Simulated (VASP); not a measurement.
SiSO, 3 atoms in the cell. The cell holds a slab with vacuum, 3 atoms: a = 2.934 Å, b = 2.934 Å, c = 28.749 Å, α = 90.00°, β = 90.00°, γ = 120.00°. 

| Quantity | Value |
| --- | --- |
| Program | VASP 6.6.1 |
| Task | single point |
| Functional | LDA |
| Potentials or basis | VASP PAW LDA potentials, release 64 (Si, O, S) |
| Cutoff | 520 eV |
| k mesh | 12 × 12 × 1 |
| Occupations | fermi-dirac, width 0.02 eV |
| Spin | no spin polarisation |
| Dipole correction | yes |
| Further INCAR settings | ALGO = Normal; EDIFF = 1e-07; NBANDS = 15 |

Potentials or basis: VASP PAW LDA potentials, release 64 (Si, O, S).

Launch:

```console
$ cat potpaw_LDA.64/Si/POTCAR potpaw_LDA.64/O/POTCAR potpaw_LDA.64/S/POTCAR > POTCAR
$ mpirun -np 1 vasp_std > vasp.out
```

Hardware: 1 thread of Intel(R) Xeon(R) 6975P-C (Granite Rapids) (shared host).

Estimate the wall time of this run.

It took 56 s on 1 thread of Intel(R) Xeon(R) 6975P-C (Granite Rapids), with other jobs on the host, peak memory 0.29 GiB. Counts: scf iterations 26, k points 19.
